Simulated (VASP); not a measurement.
# B18N18O (a cell with a defect) in VASP: notebook

The runs below take B18N18O (a cell with a defect) through single point, with PBE, LDA.

All numbers are computed with VASP 6.6.1; they aren't measurements. Logs are shortened: lines on timing, memory, paths and dates and some standing lists are left out, and cuts for length are marked.

## (1) The cell of the first run

The cell holds a defect, 37 atoms: a = 7.465 Å, b = 7.465 Å, c = 6.495 Å, α = 90.00°, β = 90.00°, γ = 120.00°.

## (2) Single point, PBE

INCAR

```
SYSTEM = B18N18O
PREC = Accurate
ENCUT = 520
EDIFF = 1E-6
ISMEAR = -1
SIGMA = 0.01
LREAL = Auto
LASPH = .True.
NELM = 120
ALGO = Normal
ISIF = 2
LWAVE = .False.
LCHARG = .False.
GGA = PE
NBANDS = 99
GGA_COMPAT = .False.
```

KPOINTS

```
Automatic mesh
0
Gamma
  1 1 1
  0.25 0.25 0.25
```

POSCAR

```
B18N18O
1.0
    7.4650312800      0.0000000000      0.0000000000
   -3.7325156400      6.4649067300      0.0000000000
    0.0000000000      0.0000000000      6.4954828800
B N O
18 18 1
Direct
    0.1069881525      0.2171907591      0.2394447078
    0.2221624483      0.1149529345      0.7648900154
    0.1076278257      0.5524523631      0.2420928558
    0.2222497505      0.4486388004      0.7595315223
    0.1087060375      0.8867434968      0.2441652190
    0.2220385130      0.7817565220      0.7559788996
    0.4394057327      0.2165431086      0.2724448717
    0.5552247326      0.1149476754      0.7647111218
    0.4368664893      0.5576745575      0.2211761660
    0.5553031821      0.4481014377      0.7676254548
    0.4408038800      0.8867900558      0.2414671902
    0.5551726254      0.7817676590      0.7595606195
    0.7725753081      0.2169726585      0.2409160379
    0.8888226162      0.1154008915      0.7525976267
    0.7832622634      0.5575701477      0.2255742994
    0.8887195540      0.4485996660      0.7597852371
    0.7744168057      0.8862059793      0.2382120050
    0.8888996572      0.7817681230      0.7597752301
    0.1115585923      0.2259836160      0.7558535817
    0.2154449504      0.1060033855      0.2418953339
    0.1113057492      0.5591531558      0.7535239628
    0.2174581141      0.4412912853      0.2354205266
    0.1113013498      0.8924849562      0.7571256966
    0.2180886723      0.7742530881      0.2467699522
    0.4441403477      0.2246381983      0.7796204060
    0.5521982603      0.1058053934      0.2445941325
    0.4444890507      0.5597516176      0.7719035047
    0.5548161702      0.4478293533      0.2121862263
    0.4445347053      0.8924848016      0.7563252942
    0.5514100996      0.7759926337      0.2327258847
    0.7779364527      0.2260097571      0.7558945333
    0.8844510594      0.1077412295      0.2413080026
    0.7787498292      0.5598119433      0.7717290758
    0.8851729803      0.4409350543      0.2374199160
    0.7779232146      0.8925390947      0.7539576488
    0.8862055866      0.7758862130      0.2404340107
    0.5169541333      0.3735520249      0.4386796259
```

Potentials or basis: VASP PAW PBE potentials, release 64 (B, N, O).

Started as:

```bash
cat potpaw_PBE.64/B/POTCAR potpaw_PBE.64/N/POTCAR potpaw_PBE.64/O/POTCAR > POTCAR
mpirun -np 1 vasp_std > vasp.out
```

OUTCAR:

```text
SYSTEM = B18N18O
   PREC = Accurate
   ENCUT = 520
   EDIFF = 1E-6
   ISMEAR = -1
   LREAL = Auto
   LASPH = .True.
   NELM = 120
   ISIF = 2
   GGA = PE

 ion  position               nearest neighbor table
   1  0.107  0.217  0.239-  20 1.42  32 1.44  22 1.45
   2  0.222  0.115  0.765-  19 1.43  25 1.44  23 1.44
   3  0.108  0.552  0.242-  22 1.43  24 1.43  34 1.44
   4  0.222  0.449  0.760-  21 1.43  27 1.44  19 1.44
   5  0.109  0.887  0.244-  20 1.42  24 1.43  36 1.44
   6  0.222  0.782  0.756-  23 1.43  29 1.44  21 1.44
   7  0.439  0.217  0.272-  26 1.46  20 1.46  37 1.48  28 1.55
   8  0.555  0.115  0.765-  25 1.43  29 1.44  31 1.44
   9  0.437  0.558  0.221-  30 1.41  22 1.42  28 1.47
  10  0.555  0.448  0.768-  27 1.44  33 1.44  25 1.45
  11  0.441  0.887  0.241-  26 1.42  30 1.43  24 1.44
  12  0.555  0.782  0.760-  29 1.43  27 1.44  35 1.44
  13  0.773  0.217  0.241-  26 1.42  32 1.43  34 1.45
[... 12 lines left out ...]
  26  0.552  0.106  0.245-  11 1.42  13 1.42   7 1.46
  27  0.444  0.560  0.772-  12 1.44  10 1.44   4 1.44
  28  0.555  0.448  0.212-   9 1.47  15 1.48   7 1.55  37 1.55
  29  0.445  0.892  0.756-  12 1.43   6 1.44   8 1.44
  30  0.551  0.776  0.233-   9 1.41  11 1.43  17 1.44
  31  0.778  0.226  0.756-  14 1.43  16 1.44   8 1.44
  32  0.884  0.108  0.241-  13 1.43  17 1.43   1 1.44
  33  0.779  0.560  0.772-  16 1.43  18 1.44  10 1.44
  34  0.885  0.441  0.237-  15 1.42   3 1.44  13 1.45
  35  0.778  0.893  0.754-  18 1.43  12 1.44  14 1.44
  36  0.886  0.776  0.240-  15 1.42  17 1.44   5 1.44
  37  0.517  0.374  0.439-   7 1.48  28 1.55

  LATTYP: Found a hexagonal cell.
 ALAT       =     7.4650312800
 C/A-ratio  =     0.8701213212

  Lattice vectors:

 A1 = (   7.4650312800,   0.0000000000,   0.0000000000)
 A2 = (  -3.7325156400,   6.4649067300,   0.0000000000)
 A3 = (   0.0000000000,   0.0000000000,   6.4954828800)

Analysis of symmetry for initial positions (statically):
=====================================================================
 Subroutine PRICEL returns:
 Original cell was already a primitive cell.

 Routine SETGRP: Setting up the symmetry group for a
 hexagonal supercell.

 Subroutine GETGRP returns: Found  1 space group operations
 (whereof  1 operations were pure point group operations)
 out of a pool of 24 trial point group operations.

The static configuration has the point symmetry C_1 .

Analysis of symmetry for dynamics (positions and initial velocities):
=====================================================================
 Subroutine PRICEL returns:
 Original cell was already a primitive cell.

 Routine SETGRP: Setting up the symmetry group for a
 hexagonal supercell.

 Subroutine GETGRP returns: Found  1 space group operations
 (whereof  1 operations were pure point group operations)
 out of a pool of 24 trial point group operations.

The dynamic configuration has the point symmetry C_1 .

 Subroutine INISYM returns: Found  1 space group operations
 (whereof  1 operations are pure point group operations),
 and found     1 'primitive' translations

----------------------------------------------------------------------------------------

                                     Primitive cell

  volume of cell :     313.4768

  direct lattice vectors                    reciprocal lattice vectors
     7.465031280  0.000000000  0.000000000     0.133957912  0.077340636  0.000000000
    -3.732515640  6.464906730  0.000000000     0.000000000  0.154681273  0.000000000
     0.000000000  0.000000000  6.495482880     0.000000000  0.000000000  0.153953142

  length of vectors
     7.465031280  7.465031281  6.495482880     0.154681273  0.154681273  0.153953142

  position of ions in fractional coordinates (direct lattice)
     0.106988153  0.217190759  0.239444708
     0.222162448  0.114952935  0.764890015
     0.107627826  0.552452363  0.242092856
     0.222249750  0.448638800  0.759531522
     0.108706037  0.886743497  0.244165219
     0.222038513  0.781756522  0.755978900
[... 29 lines left out ...]
     0.886205587  0.775886213  0.240434011
     0.516954133  0.373552025  0.438679626

  ion indices of the primitive-cell ions
   primitive index   ion index
                 1           1
                 2           2
                 3           3
                 4           4
                 5           5
                 6           6
[... 29 lines left out ...]
                36          36
                37          37

----------------------------------------------------------------------------------------

 KPOINTS: Automatic mesh

Automatic generation of k-mesh.
 Grid dimensions read from file:
 generate k-points for:    1    1    1

 Generating k-lattice:

  Cartesian coordinates                     Fractional coordinates (reciprocal lattice)
     0.133957912  0.077340636  0.000000000     1.000000000  0.000000000  0.000000000
     0.000000000  0.154681273  0.000000000     0.000000000  1.000000000  0.000000000
     0.000000000  0.000000000  0.153953142     0.000000000  0.000000000  1.000000000

  Length of vectors
     0.154681273  0.154681273  0.153953142

  Shift w.r.t. Gamma in fractional coordinates (k-lattice)
     0.250000000  0.250000000  0.250000000

 Subroutine IBZKPT returns following result:
 ===========================================

 Found      6 irreducible k-points:

 Following reciprocal coordinates:
            Coordinates               Weight
  0.250000  0.250000  0.250000      2.000000
 -0.250000  0.500000  0.250000      2.000000
  0.500000  0.250000  0.250000      2.000000
 -0.250000 -0.250000  0.250000      2.000000
  0.250000  0.500000  0.250000      2.000000
  0.500000 -0.250000  0.250000      2.000000
   k-points           NKPTS =      6   k-points in BZ     NKDIM =      6   number of bands    NBANDS=     99
   number of dos      NEDOS =    301   number of ions     NIONS =     37
   total plane-waves  NPLWV = 150528
   dimension x,y,z NGX =    56 NGY =   56 NGZ =   48
   dimension x,y,z NGXF=   112 NGYF=  112 NGZF=   96
   ions per type =              18  18   1
   NGX,Y,Z   is equivalent  to a cutoff of  12.47, 12.47, 12.29 a.u.
   NGXF,Y,Z  is equivalent  to a cutoff of  24.94, 24.94, 24.57 a.u.
 SYSTEM =  B18N18O
   PREC   = accura    normal or accurate (medium, high low for compatibility)
   ISTART =      0    job   : 0-new  1-cont  2-samecut
   ICHARG =      2    charge: 1-file 2-atom 10-const
   ISPIN  =      1    spin polarized calculation?
   LNONCOLLINEAR =      F non collinear calculations
   LSORBIT =      F    spin-orbit coupling
   LASPH  =      T    aspherical Exc in radial PAW
   ENCUT  =  520.0 eV  38.22 Ry    6.18 a.u.  13.88 13.88 12.08*2*pi/ulx,y,z
   NELM   =    120;   NELMIN=  2; NELMDL= -5     # of ELM steps
   EDIFF  = 0.1E-05   stopping-criterion for ELM
   LREAL  =      T    real-space projection
   EDIFFG = 0.1E-04   stopping-criterion for IOM
   NSW    =      0    number of steps for IOM
   IBRION =     -1    ionic relax: 0-MD 1-quasi-New 2-CG
   NFREE  =      0    steps in history (QN), initial steepest desc. (CG)
   ISIF   =      2    stress and relaxation
   ISYM   =      2    0-nonsym 1-usesym 2-fastsym
   POTIM  = 0.5000    time-step for ionic-motion
   TEBEG  =    0.0;   TEEND  =   0.0 temperature during run
   PSTRESS=    0.0 pullay stress
   NELECT =     150.0000    total number of electrons
   NUPDOWN=      -1.0000    fix difference up-down
   EMIN   =  10.00;   EMAX   =-10.00  energy-range for DOS
   EFERMI =   0.00;   METHOD = LEGACY
   ISMEAR =    -1;   SIGMA  =   0.01  broadening in eV -4-tet -1-fermi 0-gaus
   EFERMI_NEDOS =   21; number of points for ismear=-14 and -15
   IALGO  =     38    algorithm
   IMIX   =      4    mixing-type and parameters
     AMIX     =   0.40;   BMIX     =  1.00
     AMIX_MAG =   1.60;   BMIX_MAG =  1.00
  volume/ion in A,a.u.               =       8.47        57.17
  Fermi-wavevector in a.u.,A,eV,Ry     =   1.280472  2.419742 22.308234  1.639609
  Thomas-Fermi vector in A             =   2.412898
   LORBIT       =      0    0 simple, 1 ext, 2 COOP (PROOUT), +10 PAW based schemes
   GGA     = PE    functional components
   LHFCALC =     F    Hartree Fock is set to
   AEXX    =    0.0000 exact exchange contribution
   IVDW    =     0    specifies the selected vdW correction
   LEPSILON=     F    determine dielectric tensor
   LRPA    =     F    only Hartree local field effects (RPA)
 non-spin polarized calculation
  energy-cutoff  :      520.00
  volume of cell :      313.48
 maximum number of plane-waves:      8452
   NGX = 27   NGY = 27   NGZ = 25

 number of electron     150.0000005 magnetization

 Free energy of the ion-electron system (eV)
  ---------------------------------------------------
  ext. energy  EPLUGINS =         0.00000000
  ---------------------------------------------------
  free energy    TOTEN  =      -319.64183186 eV

  energy without entropy =     -319.64183186  energy(sigma->0) =     -319.64183186

 E-fermi :   2.9423     XC(G=0): -10.4170

 val. band max:        2.6038661126   @ k =  -0.2500   0.5000   0.2500
 cond. band min:       6.1122375856   @ k =   0.2500   0.5000   0.2500
 fundamental gap:      3.5083714730
 Fermi energy:         2.9422749783

 k-point     1 :       0.2500    0.2500    0.2500
  band No.  band energies     occupation
      1     -18.6053      2.00000
      2     -14.7058      2.00000
      3     -14.5053      2.00000
      4     -14.3046      2.00000
      5     -14.0619      2.00000
      6     -13.9833      2.00000
[... 79 lines left out ...]
     86       9.7407      0.00000
     87       9.8848      0.00000

 k-point     2 :      -0.2500    0.5000    0.2500
  band No.  band energies     occupation
      1     -18.6053      2.00000
      2     -14.7078      2.00000
      3     -14.5068      2.00000
      4     -14.3007      2.00000
      5     -14.0623      2.00000
      6     -13.9829      2.00000
[... 349 lines left out ...]
     86       9.7705      0.00000
     87       9.9243      0.00000

 k-point     6 :       0.5000   -0.2500    0.2500
  band No.  band energies     occupation
      1     -18.6054      2.00000
      2     -14.7108      2.00000
      3     -14.4869      2.00000
      4     -14.3177      2.00000
      5     -14.0591      2.00000
      6     -13.9861      2.00000
[... 79 lines left out ...]
     86       9.7395      0.00000
     87       9.8261      0.00000
 [bands above 87 left out]

------------------------ aborting loop because EDIFF is reached ----------------------------------------

  FORCE on cell =-STRESS in cart. coord.  units (eV):
  Direction    XX          YY          ZZ          XY          YZ          ZX
  --------------------------------------------------------------------------------------
  -------------------------------------------------------------------------------------
  Total       26.6282074     26.5027415     11.4291366     -1.1026624      0.3682226     -0.0801753
  in kB      136.0965688    135.4553131     58.4142314     -5.6356995      1.8819828     -0.4097753
  external PRESSURE =     109.9887044 kB  Pullay stress =       0.0000000 kB

 VOLUME and BASIS-vectors are now :
 -----------------------------------------------------------------------------
  energy-cutoff  :      520.00
  volume of cell :      313.48
      direct lattice vectors                 reciprocal lattice vectors
     7.465031280  0.000000000  0.000000000     0.133957912  0.077340636  0.000000000
    -3.732515640  6.464906730  0.000000000     0.000000000  0.154681273  0.000000000
     0.000000000  0.000000000  6.495482880     0.000000000  0.000000000  0.153953142

 POSITION                                       TOTAL-FORCE (eV/Angst)
 -----------------------------------------------------------------------------------
     -0.01200      1.40412      1.55531        -0.171224      0.065312      0.014247
      1.22939      0.74316      4.96833         0.173566     -0.099448      0.015790
     -1.25859      3.57155      1.57251        -0.229535      0.082659      0.002898
     -0.01545      2.90041      4.93352         0.185671     -0.113263      0.012226
     -2.49829      5.73271      1.58597        -0.136503      0.106918     -0.015610
     -1.26039      5.05398      4.91045         0.170196     -0.101238     -0.003196
[... 29 lines left out ...]
      3.71954      5.01603      1.56174         0.116025     -0.110462     -0.095738
      2.46479      2.41498      2.84944        -0.015496      0.038479      0.211025
 -----------------------------------------------------------------------------------
    total drift:                                0.001011     -0.000663     -0.002697

  FREE ENERGIE OF THE ION-ELECTRON SYSTEM (eV)
  ---------------------------------------------------
  free  energy   TOTEN  =      -319.6418318643 eV

  energy  without entropy=     -319.6418318643  energy(sigma->0) =     -319.64183186
```

Wall time 8.7 min (1 thread of Intel Xeon 8481C, shared host); peak memory 0.43 GiB.

What came out:

- Free energy: -319.6418 eV
- Pressure: 11.0 GPa
- Largest force: 0.293 eV/Å
- Band gap on the k mesh: 3.51 eV

Forces on the atoms (eV/Å):
```
B   -0.171  0.065  0.014
B    0.174 -0.099  0.016
B   -0.230  0.083  0.003
B    0.186 -0.113  0.012
B   -0.137  0.107 -0.016
B    0.170 -0.101 -0.003
B   -0.100 -0.017 -0.078
B    0.179 -0.110 -0.017
B   -0.172  0.080  0.008
B    0.159 -0.108 -0.018
B   -0.181  0.101  0.025
B    0.181 -0.116  0.011
B   -0.197  0.107 -0.006
B    0.205 -0.113 -0.002
B   -0.115  0.110 -0.034
B    0.181 -0.087 -0.017
B   -0.157  0.083 -0.004
B    0.159 -0.100  0.001
N   -0.189  0.104 -0.002
N    0.129 -0.112  0.053
N   -0.185  0.103  0.003
N    0.211 -0.120 -0.009
N   -0.158  0.101 -0.008
N    0.129 -0.062 -0.009
N   -0.197  0.121  0.007
N    0.119 -0.080 -0.062
N   -0.169  0.111 -0.014
N    0.122 -0.026 -0.074
N   -0.172  0.103  0.008
N    0.191 -0.090  0.050
N   -0.189  0.102  0.016
N    0.266 -0.122  0.016
N   -0.175  0.099  0.004
N    0.196 -0.032  0.020
N   -0.163  0.101 -0.008
N    0.116 -0.110 -0.096
O   -0.015  0.038  0.211
```

## (3) Single point, LDA

INCAR

```
PREC     = Accurate       # precision mode
ENCUT    = 520            # plane-wave cutoff, eV
EDIFF    = 1E-6           # SCF threshold, eV
ISMEAR   = -1             # smearing method
SIGMA    = 0.01           # smearing width, eV
LREAL    = Auto         
LASPH    = True           # aspherical terms in the spheres
NELM     = 120            # most SCF steps
ALGO     = Normal         # electronic algorithm
ISIF     = 2              # what is computed and relaxed
LWAVE    = False          # write WAVECAR
LCHARG   = True           # write CHGCAR
LELF     = True           # ELF
LVHAR    = True         
NBANDS   = 99             # bands
GGA_COMPAT= False
```

KPOINTS is that of step 2.

POSCAR

```
B18N18O
1.0
    7.4650312800      0.0000000000      0.0000000000
   -3.7325156400      6.4649067300      0.0000000000
    0.0000000000      0.0000000000      6.4954828800
B N O
18 18 1
Direct
    0.1069881300      0.2171907800      0.2394447800
    0.2221623900      0.1149529000      0.7648900000
    0.1076278400      0.5524523400      0.2420928600
    0.2222496600      0.4486387300      0.7595315900
    0.1087059800      0.8867435100      0.2441652200
    0.2220384200      0.7817564500      0.7559789500
    0.4394057000      0.2165430900      0.2724448900
    0.5552247400      0.1149476700      0.7647110900
    0.4368664900      0.5576745000      0.2211761700
    0.5553031400      0.4481013800      0.7676254600
    0.4408039500      0.8867900800      0.2414671900
    0.5551726600      0.7817676200      0.7595606600
    0.7725753200      0.2169726400      0.2409160700
    0.8888225700      0.1154008900      0.7525976700
    0.7832622400      0.5575701400      0.2255742600
    0.8887195600      0.4485996500      0.7597852900
    0.7744167800      0.8862060200      0.2382120800
    0.8888997200      0.7817681200      0.7597752600
    0.1115586100      0.2259836700      0.7558536500
    0.2154449500      0.1060033200      0.2418953400
    0.1113057800      0.5591531500      0.7535239200
    0.2174580400      0.4412912300      0.2354204800
    0.1113013900      0.8924849400      0.7571257600
    0.2180886600      0.7742530700      0.2467699700
    0.4441403700      0.2246381800      0.7796204500
    0.5521982000      0.1058053200      0.2445941800
    0.4444889800      0.5597515600      0.7719034600
    0.5548161500      0.4478294100      0.2121862000
    0.4445347000      0.8924848200      0.7563252200
    0.5514101100      0.7759926500      0.2327258200
    0.7779365000      0.2260098000      0.7558945300
    0.8844510400      0.1077411600      0.2413080200
    0.7787498400      0.5598119200      0.7717290900
    0.8851729700      0.4409351300      0.2374198700
    0.7779232500      0.8925391600      0.7539577100
    0.8862055200      0.7758861900      0.2404339500
    0.5169541700      0.3735519700      0.4386796400
```

Potentials or basis: VASP PAW LDA potentials, release 64 (B, N, O).

Started as:

```bash
cat potpaw_LDA.64/B/POTCAR potpaw_LDA.64/N/POTCAR potpaw_LDA.64/O/POTCAR > POTCAR
mpirun -np 1 vasp_std > vasp.out
```

Run time: 7.1 min. Hardware: 1 thread of Intel Xeon 8481C, shared host; peak memory 0.35 GiB.

It converged, with:

| Property | Result |
| --- | --- |
| Free energy | -351.9153 eV |
| Pressure | 2.6 GPa |
| Largest force | 0.402 eV/Å |
| Band gap on the k mesh | 3.36 eV |

Forces on the atoms (eV/Å):
```
B   -0.167  0.067  0.004
B    0.168 -0.098  0.018
B   -0.226  0.077 -0.004
B    0.187 -0.111  0.024
B   -0.138  0.109 -0.024
B    0.168 -0.102  0.002
B   -0.099  0.070 -0.045
B    0.181 -0.108 -0.015
B   -0.159  0.066  0.005
B    0.156 -0.111 -0.058
B   -0.176  0.103  0.016
B    0.178 -0.118  0.027
B   -0.196  0.108 -0.014
B    0.203 -0.114  0.006
B   -0.125  0.094 -0.033
B    0.176 -0.085 -0.007
B   -0.155  0.088 -0.014
B    0.158 -0.103  0.015
N   -0.184  0.106  0.033
N    0.129 -0.104  0.093
N   -0.183  0.102  0.049
N    0.218 -0.105 -0.026
N   -0.155  0.102  0.026
N    0.128 -0.062 -0.047
N   -0.196  0.153 -0.129
N    0.116 -0.073 -0.034
N   -0.157  0.100 -0.041
N    0.118 -0.064  0.379
N   -0.171  0.103  0.047
N    0.179 -0.100  0.029
N   -0.190  0.104  0.049
N    0.262 -0.134 -0.010
N   -0.182  0.088 -0.024
N    0.184 -0.018  0.002
N   -0.162  0.103  0.035
N    0.124 -0.119 -0.138
O   -0.012 -0.018 -0.195
```

Stress tensor (GPa, compression positive):
```
 3.49 -0.55 -0.04
-0.55  3.32  0.18
-0.04  0.18  0.99
```

Levels at points of the mesh, in eV from the valence-band top:
```tsv
k point	band 72	band 73	band 74	band 75	band 76	band 77	band 78	band 79
(0.25, 0.25, 0.25)	-0.54	-0.41	-0.10	0.00	3.38	4.54	4.68	4.93
```

(Part 1 of 2 ends here.)
